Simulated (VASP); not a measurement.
Set up this calculation in VASP 6.6.1, as the native input.

```
Task                   : single point
Functional             : r2SCAN
Potentials or basis    : VASP PAW PBE potentials, release 64 (Ca_sv, F)
Cutoff                 : 520 eV
k mesh                 : 9 × 9 × 9
Occupations            : methfessel-paxton, width 0.1 eV
Spin                   : no spin polarisation
Dipole correction      : no
Further INCAR settings : ALGO = Normal; EDIFF = 1e-06; NBANDS = 24
```

Crystal: CaF3.

```
CELL_PARAMETERS angstrom
-1.93055 1.93055 3.27552
1.93055 -1.93055 3.27552
1.93055 1.93055 -3.27552
ATOMIC_POSITIONS crystal
Ca 0.00000 0.00000 0.00000
F 0.75000 0.25000 0.50000
F 0.25000 0.75000 0.50000
F 0.50000 0.50000 0.00000
```

One way to write it, as run:

POSCAR

```
CaF3
1.0
   -1.9305503549      1.9305503549      3.2755232604
    1.9305503549     -1.9305503549      3.2755232604
    1.9305503549      1.9305503549     -3.2755232604
Ca F
1 3
Direct
    0.0000000000      0.0000000000      0.0000000000
    0.7500000000      0.2500000000      0.5000000000
    0.2500000000      0.7500000000      0.5000000000
    0.5000000000      0.5000000000      0.0000000000
```

INCAR.step1

```
PREC = Accurate
ENCUT = 520
ISMEAR = 1
SIGMA = 0.1
LREAL = False
LASPH = True
NELM = 60
NBANDS = 24
GGA = PE
ALGO = Normal
EDIFF = 1E-4
LWAVE = True
LCHARG = False
```

INCAR.step2

```
PREC = Accurate
ENCUT = 520
EDIFF = 1E-6
ISMEAR = 1
SIGMA = 0.1
LREAL = False
LASPH = True
NELM = 60
ALGO = Normal
ISIF = 2
LWAVE = False
LCHARG = True
METAGGA = R2SCAN
LMIXTAU = True
LELF = True
LVHAR = True
NBANDS = 24
ISTART = 1
```

KPOINTS

```
regular mesh
0
Gamma
  9 9 9
```

Potentials or basis: VASP PAW PBE potentials, release 64 (Ca_sv, F).

Run with:

```console
$ cat potpaw_PBE.64/Ca_sv/POTCAR potpaw_PBE.64/F/POTCAR > POTCAR
$ cp INCAR.step1 INCAR
$ mpirun -np 1 vasp_std > vasp.out
$ cp INCAR.step2 INCAR
$ mpirun -np 1 vasp_std > vasp.out
```

It gave:

```
Pressure               : -6.5 GPa
Band gap on the k mesh : zero (an odd number of electrons rules out a gap without spin polarisation)
```

Caveat: the cell stands under tension; the PAW data sets were made with another functional, which shifts forces and pressure a little; an odd number of electrons without spin polarisation forces a metal; a magnetic or distorted state may lie lower.

Run time: 110 s on 1 thread of Intel(R) Xeon(R) 6975P-C (Granite Rapids), with other jobs on the host, peak memory 0.23 GiB.
